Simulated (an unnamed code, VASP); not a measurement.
## One calculation of BaTiO3, two programs

```
CELL_PARAMETERS angstrom
2.94051 1.78713 2.35630
-2.78563 1.51886 2.35630
-0.15489 -3.30599 2.35630
ATOMIC_POSITIONS crystal
Ba 0.00495 0.00495 0.00495
Ti 0.51919 0.51919 0.51919
O 0.48839 0.48839 0.97777
O 0.48839 0.97777 0.48839
O 0.97777 0.48839 0.48839
```

Change from the starting cell: strain +0.0937 x Voigt [0, 0, 0, 0, 0, 1], atoms carried along.

Alike in both runs: task single point; functional PBE; k mesh 6 × 6 × 6; occupations gaussian, width 0.05 eV; no spin polarisation.

|  | VASP | unnamed code |
| --- | --- | --- |
| version | VASP 6.6.1 | unnamed code |
| potentials or method | VASP PAW PBE potentials, release 64 (Ba_sv, Ti_sv, O) | scalar-relativistic, plane waves, PAW |
| plane-wave cutoff (eV) | 520 | 420 |
| valence electrons in the cell | 40 | 40 |

The unnamed code gave:

| Item | Value |
| --- | --- |
| gap on the k mesh at the Fermi level (eV) | 2.37 |
| least direct gap on the mesh (eV) | 2.78 |
| pressure (GPa) | 1.1 |
| traceless stress, the component that is largest in VASP (GPa) | -9.67 |
| rms of the force components (eV/Å) | 0.228 |

Question: What did VASP give for the same quantities?

Answer: gap on the k mesh at the Fermi level (eV): 2.33; least direct gap on the mesh (eV): 2.77; pressure (GPa): 2.7; traceless stress, the component that is largest in VASP (GPa): -9.98; rms of the force components (eV/Å): 0.244.

Atom by atom the forces differ by 0.038 eV/Å (rms over components).

Neither program's run includes spin-orbit coupling.

How long it took:

|  | VASP | unnamed code |
| --- | --- | --- |
| wall time | not given | 15 s |
| run on | 1 core | 1 thread |
| processor | virtual AMD Turin | Arm Neoverse V2 |
| launch command | `mpirun -np 1 vasp_std > vasp.out` | `dft run input.yaml --threads 1 --pin off --max-ram 2560MiB --backend cpu --events-out ev --progress --plain --runs-dir out` |

Each time is that of a single run on a host shared with other jobs, which can slow it. A time includes anything else that the run computed. The unnamed code was a development build. These times show the scale of the cost.
